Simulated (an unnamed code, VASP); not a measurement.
**One calculation of CoO, two programs**

```
CELL_PARAMETERS angstrom
1.52528 0.88062 2.47203
-1.52528 0.88062 2.47203
0.00000 -1.76124 2.47203
ATOMIC_POSITIONS crystal
Co 0.00000 0.00000 0.00000
O 0.50000 0.50000 0.50000
```

Alike in both runs: task single point; functional PBE; k mesh 11 × 11 × 11; occupations fermi-dirac, width 0.05 eV; collinear spin.

|  | VASP | unnamed code |
| --- | --- | --- |
| version | VASP 6.6.1 | unnamed code |
| potentials or method | VASP PAW PBE potentials, release 64 (Co_sv, O) | unnamed-code PAW |
| plane-wave cutoff (eV) | 700 | 420 |
| valence electrons in the cell | 23 | 23 |

|  | VASP | unnamed code | unnamed code less VASP |
| --- | --- | --- | --- |
| gap on the k mesh at the Fermi level (eV) | none | none | - |
| pressure (GPa) | -7.2 | -6.3 | +0.93 |
| traceless stress, the component that is largest in VASP (GPa) | -0.23 | -0.20 | +0.030 |
| net moment per atom (μB) | 1.48 | 1.49 | +0.001 |
| size of the moment on the site where the two differ most (μB) | 0.30 | 0.33 | +0.025 |

Site moments also hang on the region over which each program counts them. A gap of «none» marks a metal or a gap that the smearing closes.

Run times:

- unnamed code: 6.2 s of wall time on 2 threads of an AMD EPYC 7R43 (Zen 3), started by `dft run input.yaml --threads 2 --pin off --max-ram 5632MiB --backend cpu --events-out ev --progress --plain --runs-dir out`.

Each run was timed once on a host shared with other jobs, which can slow it. A time includes anything else that the run computed. The unnamed code was a development build. These times show the scale of the cost.
